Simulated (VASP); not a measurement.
A run of VASP 6.6.1 is set up as follows.

Contents of INCAR:

```
  ALGO = Normal
  DIPOL = 0.5 0.5 0.500
  EDIFF = 1E-6
  ENCUT = 400
  GGA = CA
  GGA_COMPAT = F
  IDIPOL = 3
  ISIF = 2
  ISMEAR = 0
  LASPH = T
  LCHARG = T
  LDIPOL = T
  LELF = T
  LREAL = F
  LVACPOTAV = T
  LVHAR = T
  LWAVE = F
  NBANDS = 19
  NELM = 120
  NELMDL = -8
  PREC = Accurate
  SIGMA = 0.02
```

The input KPOINTS:

```
k-points
0
Gamma
  12 12 1
```

File POSCAR:

```
ZrSe2
1.0
    3.7088488230      0.0000000000      0.0000000000
   -1.8544244120      3.2119572990      0.0000000000
    0.0000000000      0.0000000000     26.2736661160
Se Zr
2 1
Direct
    0.6666666667      0.3333333333      0.4403046182
    0.3333333333      0.6666666667      0.5596953818
    0.0000000000      0.0000000000      0.5000000000
```

Potentials or basis: VASP PAW LDA potentials, release 64 (Se, Zr_sv).

The run is started by

```console
$ cat potpaw_LDA.64/Se/POTCAR potpaw_LDA.64/Zr_sv/POTCAR > POTCAR
$ mpirun -np 1 vasp_std > vasp.out
```

Task: Predict the largest force.

Result: 0.039 eV/Å.

Task: Estimate the band gap on the k mesh.

Result: 0.26 eV (least direct gap 1.00 eV).

Task: Estimate the ionisation potential of the upper face.

Result: 5.66 eV.

Forces in eV/Å, atoms in the order of the input:
```
Se   0.000  0.000 -0.039
Se   0.000  0.000  0.039
Zr   0.000  0.000  0.000
```

Caveat: semilocal functionals underestimate gaps, and a narrow one can read as zero.

Timing: the LDA single point behind this (3 atoms in its input) took 65 s on one MPI rank of Intel Xeon (Emerald Rapids). The host was shared with other jobs, which can slow a run.
